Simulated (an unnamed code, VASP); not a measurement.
One calculation of Ni, two programs

```
CELL_PARAMETERS angstrom
3.93604 0.00000 0.00000
-1.96802 3.40871 0.00000
0.00000 0.00000 2.39499
ATOMIC_POSITIONS crystal
Ni 0.00000 0.00000 0.00000
Ni 0.33333 0.66667 0.50000
Ni 0.66667 0.33333 0.50000
```

Alike in both runs: functional r2SCAN; k mesh 9 × 9 × 13; occupations fermi-dirac, width 0.05 eV; collinear spin.

The unnamed code relaxed the structure, and its values are those at the end. VASP's run is a single point on that final structure, the one shown.

|  | VASP | unnamed code |
| --- | --- | --- |
| version | VASP 6.6.1 | unnamed code |
| potentials or method | VASP PAW PBE potentials, release 64 (Ni) | plane waves (500 eV) with PAW, scalar-relativistic |
| plane-wave cutoff (eV) | 520 | 500 |
| valence electrons in the cell | 30 | 54 |

```csv
,VASP,unnamed code,unnamed code less VASP
pressure (GPa),0.3,0.0,-0.35
net moment per atom (μB),0.68,0.69,+0.007
size of the moment on the site where the two differ most (μB),0.71,0.77,+0.064
```

VASP's potentials were made for PBE, not for r2SCAN. Site moments also hang on the region over which each program counts them. VASP's potentials hold 30 valence electrons a cell and the unnamed code's 54, so a difference there can come from the potentials and not from the codes.

Run times:

- unnamed code: 294 s of wall time on 1 thread of an Intel Xeon Platinum 8259CL (Skylake/Cascade Lake), started by `dft run input.yaml --threads 1 --pin off --max-ram 3584MiB --backend cpu --events-out ev --progress --plain --runs-dir out`.

Each run was timed once on a host shared with other jobs, which can slow it. The unnamed code's time covers its whole relaxation, of 5 steps. The unnamed code was a development build. These times show the scale of the cost.
